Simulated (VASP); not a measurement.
A run of VASP 6.6.1:

File INCAR:

```
SYSTEM = PtSe2
ALGO = Normal
DIPOL = 0.5 0.5 0.286
EDIFF = 1E-6
ENCUT = 400
GGA = PE
GGA_COMPAT = .False.
IDIPOL = 3
ISIF = 2
ISMEAR = 0
LASPH = .True.
LCHARG = .False.
LDIPOL = .True.
LREAL = .False.
LWAVE = .False.
NBANDS = 18
NELM = 120
NELMDL = -8
PREC = Accurate
SIGMA = 0.03
```

The input KPOINTS:

```
k-points
0
Gamma
  12 12 1
  0 0 0
```

File POSCAR:

```
PtSe2
1.0
    3.7483097134      0.0000000000      0.0000000000
   -1.8741548567      3.2461314331      0.0000000000
    0.0000000000      0.0000000000     29.0400000030
Se Pt
2 1
Direct
    0.3333333333      0.6666666667      0.2411218891
    0.6666666667      0.3333333333      0.3311921604
    0.0000000000      0.0000000000      0.2861570248
```

Potentials or basis: VASP PAW PBE potentials, release 64 (Se, Pt).

Launch:

```bash
$ cat potpaw_PBE.64/Se/POTCAR potpaw_PBE.64/Pt/POTCAR > POTCAR
$ mpirun -np 1 vasp_std > vasp.out
```

Hardware: 1 thread of Intel Xeon 8481C, with other jobs on the host.

Problem. Estimate the wall time of this run.

Solution. Run time: 2.8 min on 1 thread of Intel Xeon 8481C (shared host), peak memory 0.34 GiB. Counts: scf iterations 26, k points 19.
